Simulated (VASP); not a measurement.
Here is a VASP 6.6.1 calculation.

Contents of INCAR:

```
  ALGO = Normal
  EDIFF = 1E-6
  EDIFFG = -0.01
  ENCUT = 600
  GGA = PE
  IBRION = 2
  ISIF = 4
  ISMEAR = 0
  LASPH = T
  LCHARG = F
  LREAL = F
  LWAVE = F
  NELM = 80
  NSW = 60
  PREC = Accurate
  SIGMA = 0.05
```

File KPOINTS:

```
k-points
0
Gamma
  10 10 10
```

File POSCAR:

```
FeGe
1.0
    4.9264067417      0.0000000000      0.0000000000
   -2.4632033708      4.2663933877      0.0000000000
    0.0000000000      0.0000000000      3.8629206611
Fe Ge
3 3
Direct
    0.5000000000      0.0000000000      0.0000000000
    0.5000000000      0.5000000000      0.0000000000
    0.0000000000      0.5000000000      0.0000000000
    0.0000000000      0.0000000000      0.0000000000
    0.3333333333      0.6666666667      0.5000000000
    0.6666666667      0.3333333333      0.5000000000
```

Potentials or basis: VASP PAW PBE potentials, release 64 (Fe, Ge_d).

Launch:

```console
$ cat potpaw_PBE.64/Fe/POTCAR potpaw_PBE.64/Ge_d/POTCAR > POTCAR
$ mpirun -np 1 vasp_std > vasp.out
```

(1) What does it give for the band gap on the k mesh?

Results:

(1) zero (bands 33 and 34 overlap by 0.55 eV).

Caveat: the run has no spin polarisation.

Run time: the PBE cell relaxation behind this (6 atoms in its input) took 11 min of wall time on one MPI rank of Intel Xeon Platinum 8375C (Ice Lake). The host was shared with other jobs.
